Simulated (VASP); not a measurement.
# CaF2 (Fm-3m) in VASP: single point with LDA

Aim: the single point of CaF2 with LDA.

Everything below comes from runs of VASP 6.6.1. Logs are shortened: lines on timing, memory, paths and dates and some standing lists are left out, and cuts for length are marked.

### 1 The cell of the first run

Symmetry: Fm-3m, No. 225, cubic system. The conventional cell has a = 5.326 Å, b = 5.326 Å, c = 5.326 Å, α = 90.00°, β = 90.00°, γ = 90.00°. Ca (site symmetry m-3m) has 8 F at 2.31 Å within 3.0 Å. F (site symmetry -43m) has 4 Ca at 2.31 Å and 6 F at 2.66 Å within 3.0 Å.

### 2 Single point, LDA

Input file INCAR:

```
SYSTEM = CaF2
ALGO = Normal ; EDIFF = 1E-6
ENCUT = 600 ; GGA_COMPAT = .False.
ISIF = 2 ; ISMEAR = 0
LASPH = .True. ; LCHARG = .True.
LELF = .True. ; LREAL = .False.
LVHAR = .True. ; LWAVE = .False.
NBANDS = 19 ; NELM = 120
PREC = Accurate ; SIGMA = 0.02
```

Input file KPOINTS:

```
k-points
0
Gamma
  8 8 8
  0 0 0
```

Input file POSCAR:

```
CaF2
1.0
    0.0000000000      2.6627686474      2.6627686474
    2.6627686474      0.0000000000      2.6627686474
    2.6627686474      2.6627686474      0.0000000000
Ca F
1 2
Direct
    0.0000000000      0.0000000000      0.0000000000
    0.2500000000      0.2500000000      0.2500000000
    0.7500000000      0.7500000000      0.7500000000
```

Potentials or basis: VASP PAW LDA potentials, release 64 (Ca_sv, F).

Launch:

```console
> cat potpaw_LDA.64/Ca_sv/POTCAR potpaw_LDA.64/F/POTCAR > POTCAR
> mpirun -np 1 vasp_std > vasp.out
```

OUTCAR:

```text
SYSTEM = CaF2
   EDIFF = 1E-6
   ENCUT = 600
   ISIF = 2
   ISMEAR = 0
   LASPH = .True.
   LREAL = .False.
   NELM = 120
   PREC = Accurate

 ion  position               nearest neighbor table
   1  0.000  0.000  0.000-   3 2.31   3 2.31   3 2.31   2 2.31   3 2.31   2 2.31   2 2.31   2 2.31

   2  0.250  0.250  0.250-   1 2.31   1 2.31   1 2.31   1 2.31
   3  0.750  0.750  0.750-   1 2.31   1 2.31   1 2.31   1 2.31

  LATTYP: Found a face centered cubic cell.
 ALAT       =     5.3255372948

  Lattice vectors:

 A1 = (   0.0000000000,   2.6627686474,   2.6627686474)
 A2 = (   2.6627686474,   0.0000000000,   2.6627686474)
 A3 = (   2.6627686474,   2.6627686474,   0.0000000000)

Analysis of symmetry for initial positions (statically):
=====================================================================
 Subroutine PRICEL returns:
 Original cell was already a primitive cell.

 Routine SETGRP: Setting up the symmetry group for a
 face centered cubic supercell.

 Subroutine GETGRP returns: Found 48 space group operations
 (whereof 48 operations were pure point group operations)
 out of a pool of 48 trial point group operations.

The static configuration has the point symmetry O_h .

Analysis of symmetry for dynamics (positions and initial velocities):
=====================================================================
 Subroutine PRICEL returns:
 Original cell was already a primitive cell.

 Routine SETGRP: Setting up the symmetry group for a
 face centered cubic supercell.

 Subroutine GETGRP returns: Found 48 space group operations
 (whereof 48 operations were pure point group operations)
 out of a pool of 48 trial point group operations.

The dynamic configuration has the point symmetry O_h .

 Subroutine INISYM returns: Found 48 space group operations
 (whereof 48 operations are pure point group operations),
 and found     1 'primitive' translations

----------------------------------------------------------------------------------------

                                     Primitive cell

  volume of cell :      37.7599

  direct lattice vectors                    reciprocal lattice vectors
     0.000000000  2.662768647  2.662768647    -0.187774481  0.187774481  0.187774481
     2.662768647  0.000000000  2.662768647     0.187774481 -0.187774481  0.187774481
     2.662768647  2.662768647  0.000000000     0.187774481  0.187774481 -0.187774481

  length of vectors
     3.765723535  3.765723535  3.765723535     0.325234941  0.325234941  0.325234941

  position of ions in fractional coordinates (direct lattice)
     0.000000000  0.000000000  0.000000000
     0.250000000  0.250000000  0.250000000
     0.750000000  0.750000000  0.750000000

  ion indices of the primitive-cell ions
   primitive index   ion index
                 1           1
                 2           2
                 3           3

----------------------------------------------------------------------------------------

 KPOINTS: k-points

Automatic generation of k-mesh.
 Grid dimensions read from file:
 generate k-points for:    8    8    8

 Generating k-lattice:

  Cartesian coordinates                     Fractional coordinates (reciprocal lattice)
    -0.023471810  0.023471810  0.023471810     0.125000000  0.000000000  0.000000000
     0.023471810 -0.023471810  0.023471810     0.000000000  0.125000000  0.000000000
     0.023471810  0.023471810 -0.023471810     0.000000000  0.000000000  0.125000000

  Length of vectors
     0.040654368  0.040654368  0.040654368

  Shift w.r.t. Gamma in fractional coordinates (k-lattice)
     0.000000000  0.000000000  0.000000000

 Subroutine IBZKPT returns following result:
 ===========================================

 Found     29 irreducible k-points:

 Following reciprocal coordinates:
            Coordinates               Weight
  0.000000  0.000000  0.000000      1.000000
  0.125000  0.000000  0.000000      8.000000
  0.250000  0.000000  0.000000      8.000000
  0.375000  0.000000  0.000000      8.000000
  0.500000  0.000000  0.000000      4.000000
  0.125000  0.125000  0.000000      6.000000
[... 16 lines left out ...]
  0.500000  0.250000  0.125000     48.000000
 -0.375000  0.250000  0.125000     24.000000
 [... further k-points ...]
   k-points           NKPTS =     29   k-points in BZ     NKDIM =     29   number of bands    NBANDS=     19
   number of dos      NEDOS =    301   number of ions     NIONS =      3
   total plane-waves  NPLWV =  27000
   dimension x,y,z NGX =    30 NGY =   30 NGZ =   30
   dimension x,y,z NGXF=    60 NGYF=   60 NGZF=   60
   ions per type =               1   2
   NGX,Y,Z   is equivalent  to a cutoff of  13.24, 13.24, 13.24 a.u.
   NGXF,Y,Z  is equivalent  to a cutoff of  26.49, 26.49, 26.49 a.u.
 SYSTEM =  CaF2
   PREC   = accura    normal or accurate (medium, high low for compatibility)
   ISTART =      0    job   : 0-new  1-cont  2-samecut
   ICHARG =      2    charge: 1-file 2-atom 10-const
   ISPIN  =      1    spin polarized calculation?
   LNONCOLLINEAR =      F non collinear calculations
   LSORBIT =      F    spin-orbit coupling
   LASPH  =      T    aspherical Exc in radial PAW
   ENCUT  =  600.0 eV  44.10 Ry    6.64 a.u.   7.52  7.52  7.52*2*pi/ulx,y,z
   NELM   =    120;   NELMIN=  2; NELMDL= -5     # of ELM steps
   EDIFF  = 0.1E-05   stopping-criterion for ELM
   LREAL  =      F    real-space projection
   EDIFFG = 0.1E-04   stopping-criterion for IOM
   NSW    =      0    number of steps for IOM
   IBRION =     -1    ionic relax: 0-MD 1-quasi-New 2-CG
   NFREE  =      0    steps in history (QN), initial steepest desc. (CG)
   ISIF   =      2    stress and relaxation
   ISYM   =      2    0-nonsym 1-usesym 2-fastsym
   POTIM  = 0.5000    time-step for ionic-motion
   TEBEG  =    0.0;   TEEND  =   0.0 temperature during run
   PSTRESS=    0.0 pullay stress
   NELECT =      24.0000    total number of electrons
   NUPDOWN=      -1.0000    fix difference up-down
   EMIN   =  10.00;   EMAX   =-10.00  energy-range for DOS
   EFERMI =   0.00;   METHOD = LEGACY
   ISMEAR =     0;   SIGMA  =   0.02  broadening in eV -4-tet -1-fermi 0-gaus
   EFERMI_NEDOS =   21; number of points for ismear=-14 and -15
   IALGO  =     38    algorithm
   IMIX   =      4    mixing-type and parameters
     AMIX     =   0.40;   BMIX     =  1.00
     AMIX_MAG =   1.60;   BMIX_MAG =  1.00
  volume/ion in A,a.u.               =      12.59        84.94
  Fermi-wavevector in a.u.,A,eV,Ry     =   1.407565  2.659912 26.956399  1.981239
  Thomas-Fermi vector in A             =   2.529811
   LORBIT       =      0    0 simple, 1 ext, 2 COOP (PROOUT), +10 PAW based schemes
   GGA     = CA    functional components
   LHFCALC =     F    Hartree Fock is set to
   AEXX    =    0.0000 exact exchange contribution
   IVDW    =     0    specifies the selected vdW correction
   LEPSILON=     F    determine dielectric tensor
   LRPA    =     F    only Hartree local field effects (RPA)
 non-spin polarized calculation
 Gauss-broadening in eV      SIGMA  =   0.02
  energy-cutoff  :      600.00
  volume of cell :       37.76
 maximum number of plane-waves:      1283
   NGX = 15   NGY = 15   NGZ = 15

 number of electron      23.9999999 magnetization

 Free energy of the ion-electron system (eV)
  ---------------------------------------------------
  ext. energy  EPLUGINS =         0.00000000
  ---------------------------------------------------
  free energy    TOTEN  =       -19.01091991 eV

  energy without entropy =      -19.01091991  energy(sigma->0) =      -19.01091991

 E-fermi :  -0.7022     XC(G=0): -10.7571

 val. band max:       -0.9298061548   @ k =   0.5000   0.5000   0.0000
 cond. band min:       6.4290430383   @ k =   0.0000   0.0000   0.0000
 fundamental gap:      7.3588491930
 Fermi energy:        -0.7021615544

 k-point     1 :       0.0000    0.0000    0.0000
  band No.  band energies     occupation
      1     -36.0187      2.00000
      2     -20.6545      2.00000
      3     -19.7111      2.00000
      4     -17.2566      2.00000
      5     -17.2566      2.00000
      6     -17.2566      2.00000
[... 11 lines left out ...]
     18      10.8733      0.00000
     19      16.1893      0.00000

 k-point     2 :       0.1250    0.0000    0.0000
  band No.  band energies     occupation
      1     -36.0105      2.00000
      2     -20.7094      2.00000
      3     -19.7626      2.00000
      4     -17.2659      2.00000
      5     -17.2659      2.00000
      6     -17.1696      2.00000
[... 11 lines left out ...]
     18      10.8225      0.00000
     19      15.4953      0.00000

 k-point     3 :       0.2500    0.0000    0.0000
  band No.  band energies     occupation
      1     -35.9905      2.00000
      2     -20.8056      2.00000
      3     -19.9273      2.00000
      4     -17.2884      2.00000
      5     -17.2884      2.00000
      6     -16.9483      2.00000
[... 11 lines left out ...]
     18      10.7012      0.00000
     19      14.2647      0.00000

 k-point     4 :       0.3750    0.0000    0.0000
  band No.  band energies     occupation
      1     -35.9703      2.00000
      2     -20.8526      2.00000
      3     -20.1412      2.00000
      4     -17.3105      2.00000
      5     -17.3105      2.00000
      6     -16.7181      2.00000
[... 407 lines left out ...]
     18      10.7879      0.00000
     19      14.8630      0.00000

 k-point    23 :       0.5000    0.2500    0.1250
  band No.  band energies     occupation
      1     -35.9593      2.00000
      2     -20.8414      2.00000
      3     -20.3047      2.00000
      4     -17.3471      2.00000
      5     -17.1187      2.00000
      6     -16.7599      2.00000
[... 11 lines left out ...]
     18      11.3528      0.00000
     19      14.2835      0.00000

 k-point    24 :      -0.3750    0.2500    0.1250
  band No.  band energies     occupation
      1     -35.9526      2.00000
      2     -20.7674      2.00000
      3     -20.4758      2.00000
      4     -17.3583      2.00000
      5     -17.0587      2.00000
      6     -16.7327      2.00000
[... 11 lines left out ...]
     18      11.8459      0.00000
     19      13.8718      0.00000

 [... further k-points ...]

------------------------ aborting loop because EDIFF is reached ----------------------------------------

  FORCE on cell =-STRESS in cart. coord.  units (eV):
  Direction    XX          YY          ZZ          XY          YZ          ZX
  --------------------------------------------------------------------------------------
  -------------------------------------------------------------------------------------
  Total        0.1238200      0.1238200      0.1238200     -0.0000000     -0.0000000      0.0000000
  in kB        5.2537699      5.2537699      5.2537699     -0.0000000     -0.0000000      0.0000000
  external PRESSURE =       5.2537699 kB  Pullay stress =       0.0000000 kB

 VOLUME and BASIS-vectors are now :
 -----------------------------------------------------------------------------
  energy-cutoff  :      600.00
  volume of cell :       37.76
      direct lattice vectors                 reciprocal lattice vectors
     0.000000000  2.662768647  2.662768647    -0.187774481  0.187774481  0.187774481
     2.662768647  0.000000000  2.662768647     0.187774481 -0.187774481  0.187774481
     2.662768647  2.662768647  0.000000000     0.187774481  0.187774481 -0.187774481

 POSITION                                       TOTAL-FORCE (eV/Angst)
 -----------------------------------------------------------------------------------
      0.00000      0.00000      0.00000         0.000000      0.000000      0.000000
      1.33138      1.33138      1.33138         0.000000      0.000000     -0.000000
      3.99415      3.99415      3.99415        -0.000000     -0.000000     -0.000000
 -----------------------------------------------------------------------------------
    total drift:                                0.000000     -0.000000      0.000000

  FREE ENERGIE OF THE ION-ELECTRON SYSTEM (eV)
  ---------------------------------------------------
  free  energy   TOTEN  =       -19.0109199137 eV

  energy  without entropy=      -19.0109199137  energy(sigma->0) =      -19.01091991
```

Run time: 27 s. Hardware: 1 thread of Intel Xeon Platinum 8259CL at 2.50GHz (Skylake/Cascade Lake), shared host; peak memory 0.16 GiB.

Results:

| Item | Value |
| --- | --- |
| Free energy | -19.0109 eV |
| Pressure | 0.5 GPa |
| Band gap on the k mesh | 7.36 eV (least direct gap 7.63 eV) |

A k mesh can miss the band edges. A hybrid or GW would open this gap; LDA tends to underestimate it.
